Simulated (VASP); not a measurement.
# FePt (P4/mmm) in VASP: single point with r2SCAN

Aim: the single point of FePt with r2SCAN.

Everything below comes from runs of VASP 6.6.1. Logs are shortened: lines on timing, memory, paths and dates and some standing lists are left out, and cuts for length are marked.

**1. The cell of the first run**

The structure is tetragonal, space group P4/mmm (No. 123). Conventional cell: a = 2.724 Å, b = 2.724 Å, c = 3.720 Å, α = 90.00°, β = 90.00°, γ = 90.00°. Within 3.5 Å of Fe (site symmetry 4/mmm) lie 8 Pt at 2.68 Å and 4 Fe at 2.72 Å. Within 3.5 Å of Pt (site symmetry 4/mmm) lie 8 Fe at 2.68 Å and 4 Pt at 2.72 Å.

**2. Single point, r2SCAN, collinear spin, ferromagnetic start**

The input, POSCAR:

```
FePt
1.0
    2.7235000000      0.0000000000      0.0000000000
    0.0000000000      2.7235000000      0.0000000000
    0.0000000000      0.0000000000      3.7200000000
Fe Pt
1 1
Direct
    0.0000000000      0.0000000000      0.0000000000
    0.5000000000      0.5000000000      0.5000000000
```

The input, INCAR.step1:

```
SYSTEM = FePt
  PREC = Accurate
  ENCUT = 520
  ISMEAR = 0
  SIGMA = 0.1
  LREAL = .False.
  LASPH = .True.
  NELM = 150
  ISPIN = 2
  MAGMOM = 4 0
  LMAXMIX = 4
  NBANDS = 20
  GGA = PE
  ALGO = Normal
  EDIFF = 1E-4
  LWAVE = .True.
  LCHARG = .False.
```

The input, INCAR.step2:

```
SYSTEM = FePt
  PREC = Accurate
  ENCUT = 520
  EDIFF = 1E-7
  ISMEAR = 0
  SIGMA = 0.1
  LREAL = .False.
  LASPH = .True.
  NELM = 150
  ALGO = Normal
  ISIF = 2
  LWAVE = .False.
  LCHARG = .False.
  ISPIN = 2
  MAGMOM = 4 0
  LORBIT = 11
  LMAXMIX = 4
  METAGGA = R2SCAN
  LMIXTAU = .True.
  NBANDS = 20
  ISTART = 1
```

The input, KPOINTS:

```
Automatic mesh
0
Gamma
  6 6 6
  0 0 0
```

Potentials or basis: VASP PAW PBE potentials, release 64 (Fe, Pt).

Launch:

```sh
cat potpaw_PBE.64/Fe/POTCAR potpaw_PBE.64/Pt/POTCAR > POTCAR
cp INCAR.step1 INCAR
mpirun -np 1 vasp_std > vasp.out
cp INCAR.step2 INCAR
mpirun -np 1 vasp_std > vasp.out
```

OUTCAR:

```text
SYSTEM = FePt
   PREC = Accurate
   ENCUT = 520
   EDIFF = 1E-7
   ISMEAR = 0
   LREAL = .False.
   LASPH = .True.
   NELM = 150
   ISIF = 2
   ISPIN = 2
   LORBIT = 11
   METAGGA = R2SCAN
   ISTART = 1

 ion  position               nearest neighbor table
   1  0.000  0.000  0.000-   2 2.68   2 2.68   2 2.68   2 2.68   2 2.68   2 2.68   2 2.68   2 2.68

   2  0.500  0.500  0.500-   1 2.68   1 2.68   1 2.68   1 2.68   1 2.68   1 2.68   1 2.68   1 2.68

  LATTYP: Found a simple tetragonal cell.
 ALAT       =     2.7235000000
 C/A-ratio  =     1.3658894804

  Lattice vectors:

 A1 = (   2.7235000000,   0.0000000000,   0.0000000000)
 A2 = (   0.0000000000,   2.7235000000,   0.0000000000)
 A3 = (   0.0000000000,   0.0000000000,   3.7200000000)

Analysis of symmetry for initial positions (statically):
=====================================================================
 Subroutine PRICEL returns:
 Original cell was already a primitive cell.

 Routine SETGRP: Setting up the symmetry group for a
 simple tetragonal supercell.

 Subroutine GETGRP returns: Found 16 space group operations
 (whereof 16 operations were pure point group operations)
 out of a pool of 16 trial point group operations.

The static configuration has the point symmetry D_4h.

Analysis of symmetry for dynamics (positions and initial velocities):
=====================================================================
 Subroutine PRICEL returns:
 Original cell was already a primitive cell.

 Routine SETGRP: Setting up the symmetry group for a
 simple tetragonal supercell.

 Subroutine GETGRP returns: Found 16 space group operations
 (whereof 16 operations were pure point group operations)
 out of a pool of 16 trial point group operations.

The dynamic configuration has the point symmetry D_4h.

Analysis of structural, dynamic, and magnetic symmetry:
=====================================================================
 Subroutine PRICEL returns:
 Original cell was already a primitive cell.

 Routine SETGRP: Setting up the symmetry group for a
 simple tetragonal supercell.

 Subroutine GETGRP returns: Found 16 space group operations
 (whereof 16 operations were pure point group operations)
 out of a pool of 16 trial point group operations.

The overall configuration has the point symmetry D_4h.

 Subroutine INISYM returns: Found 16 space group operations
 (whereof 16 operations are pure point group operations),
 and found     1 'primitive' translations

[... 115 lines left out ...]
  volume/ion in A,a.u.               =      13.80        93.10
  Fermi-wavevector in a.u.,A,eV,Ry     =   1.419819  2.683070 27.427809  2.015887
  Thomas-Fermi vector in A             =   2.540800
   LORBIT       =     11    0 simple, 1 ext, 2 COOP (PROOUT), +10 PAW based schemes
   METAGGA = R2SCAN    functional components
   LHFCALC =     F    Hartree Fock is set to
   AEXX    =    0.0000 exact exchange contribution
   IVDW    =     0    specifies the selected vdW correction
   LEPSILON=     F    determine dielectric tensor
   LRPA    =     F    only Hartree local field effects (RPA)
 spin polarized calculation
 Gauss-broadening in eV      SIGMA  =   0.10
  energy-cutoff  :      520.00
  volume of cell :       27.59
 maximum number of plane-waves:       760
   NGX = 11   NGY = 11   NGZ = 13

 number of electron      17.9999997 magnetization       3.5388426

 Free energy of the ion-electron system (eV)
  ---------------------------------------------------
  ext. energy  EPLUGINS =         0.00000000
  ---------------------------------------------------
  free energy    TOTEN  =       -66.57101108 eV

  energy without entropy =      -66.56332839  energy(sigma->0) =      -66.56716973

 E-fermi :   8.7971     XC(G=0): -14.1736

 val. band max:        8.7896374596   @ k =   0.5000   0.1667   0.0000
 cond. band min:       8.8196742890   @ k =   0.5000   0.5000   0.1667
 fundamental gap:      0.0300368294
 Fermi energy:         8.7970641907

 spin component 1

 k-point     1 :       0.0000    0.0000    0.0000
  band No.  band energies     occupation
      1      -1.3330      1.00000
      2       1.7740      1.00000
      3       2.0746      1.00000
      4       4.5180      1.00000
      5       4.5180      1.00000
      6       4.9506      1.00000
[... 541 lines left out ...]
     19      29.7738      0.00000
     20      30.1020      0.00000

 [... further k-points ...]

 spin component 2

 k-point     1 :       0.0000    0.0000    0.0000
  band No.  band energies     occupation
      1      -1.4819      1.00000
      2       2.6041      1.00000
      3       2.6304      1.00000
      4       6.2416      1.00000
      5       6.2416      1.00000
      6       7.8511      1.00000
[... 541 lines left out ...]
     19      30.2542      0.00000
     20      30.4986      0.00000

 [... further k-points ...]

------------------------ aborting loop because EDIFF is reached ----------------------------------------

  FORCE on cell =-STRESS in cart. coord.  units (eV):
  Direction    XX          YY          ZZ          XY          YZ          ZX
  --------------------------------------------------------------------------------------
  -------------------------------------------------------------------------------------
  Total        0.1286951      0.1286951      0.5719571      0.0000000      0.0000000      0.0000000
  in kB        7.4726560      7.4726560     33.2105706      0.0000000      0.0000000      0.0000000
  external PRESSURE =      16.0519609 kB  Pullay stress =       0.0000000 kB

 VOLUME and BASIS-vectors are now :
 -----------------------------------------------------------------------------
  energy-cutoff  :      520.00
  volume of cell :       27.59
      direct lattice vectors                 reciprocal lattice vectors
     2.723500000  0.000000000  0.000000000     0.367174592  0.000000000  0.000000000
     0.000000000  2.723500000  0.000000000     0.000000000  0.367174592  0.000000000
     0.000000000  0.000000000  3.720000000     0.000000000  0.000000000  0.268817204

 POSITION                                       TOTAL-FORCE (eV/Angst)
 -----------------------------------------------------------------------------------
      0.00000      0.00000      0.00000         0.000000      0.000000      0.000000
      1.36175      1.36175      1.86000         0.000000      0.000000      0.000000
 -----------------------------------------------------------------------------------
    total drift:                               -0.000000      0.000000      0.000000

  FREE ENERGIE OF THE ION-ELECTRON SYSTEM (eV)
  ---------------------------------------------------
  free  energy   TOTEN  =       -66.5710110778 eV

  energy  without entropy=      -66.5633283902  energy(sigma->0) =      -66.56716973

 total charge

# of ion       s       p       d       tot
------------------------------------------
    1        0.417   0.478   6.052   6.947
    2        0.723   0.676   8.071   9.470
--------------------------------------------------
tot          1.140   1.154  14.123  16.417

 magnetization (x)

# of ion       s       p       d       tot
------------------------------------------
    1        0.016  -0.013   3.243   3.245
    2       -0.023  -0.090   0.429   0.316
--------------------------------------------------
tot         -0.008  -0.103   3.672   3.562
```

OUTCAR.step1:

```text
SYSTEM = FePt
   PREC = Accurate
   ENCUT = 520
   ISMEAR = 0
   LREAL = .False.
   LASPH = .True.
[... 1348 lines left out ...]
      0.00000      0.00000      0.00000         0.000000      0.000000      0.000000
      1.36175      1.36175      1.86000         0.000000      0.000000      0.000000
 -----------------------------------------------------------------------------------
    total drift:                               -0.000000      0.000000      0.000000

  FREE ENERGIE OF THE ION-ELECTRON SYSTEM (eV)
  ---------------------------------------------------
  free  energy   TOTEN  =       -14.8317648106 eV

  energy  without entropy=      -14.8224062364  energy(sigma->0) =      -14.82708552
```

OSZICAR.step1:

```text
N       E                     dE             d eps       ncg     rms          rms(c)
DAV:   1     0.940937053850E+02    0.94094E+02   -0.87619E+03  3416   0.102E+03
DAV:   2    -0.122083990793E+02   -0.10630E+03   -0.93734E+02  3272   0.218E+02
DAV:   3    -0.161830465249E+02   -0.39746E+01   -0.38798E+01  3764   0.478E+01
DAV:   4    -0.162302726807E+02   -0.47226E-01   -0.47199E-01  3644   0.443E+00
DAV:   5    -0.162315008767E+02   -0.12282E-02   -0.12281E-02  3844   0.801E-01    0.167E+01
DAV:   6    -0.172211454147E+02   -0.98964E+00   -0.10733E+01  3588   0.618E+01    0.236E+01
DAV:   7    -0.149509939738E+02    0.22702E+01   -0.80913E+00  4112   0.559E+01    0.778E+00
DAV:   8    -0.148865425911E+02    0.64451E-01   -0.30949E-01  4020   0.705E+00    0.348E+00
DAV:   9    -0.148462678839E+02    0.40275E-01   -0.38556E-02  4624   0.361E+00    0.183E+00
DAV:  10    -0.148319886892E+02    0.14279E-01   -0.23005E-02  4812   0.267E+00    0.398E-01
DAV:  11    -0.148318060482E+02    0.18264E-03   -0.13944E-03  4060   0.342E-01    0.167E-01
DAV:  12    -0.148317648106E+02    0.41238E-04   -0.80962E-05  2404   0.131E-01
   1 F= -.14831765E+02 E0= -.14827086E+02  d E =-.935857E-02  mag=     3.3234
```

Wall time 2.3 min (1 thread of Intel Xeon (Emerald Rapids), shared host); peak memory 0.18 GiB.

What came out:

```
Free energy                                           : -66.5710 eV
Pressure                                              : 1.6 GPa
Net moment                                            : 3.54 μB per cell
Site moments                                          : Fe +3.25; Pt +0.32 μB
Valence electrons inside the program's atomic spheres : Fe 6.95; Pt 9.47
```

Caveat: the k points lie up to 0.38 Å⁻¹ apart; the PAW data sets were made with another functional, which shifts forces and pressure a little; spin-orbit coupling is left out, which moves the levels of the heavy elements.
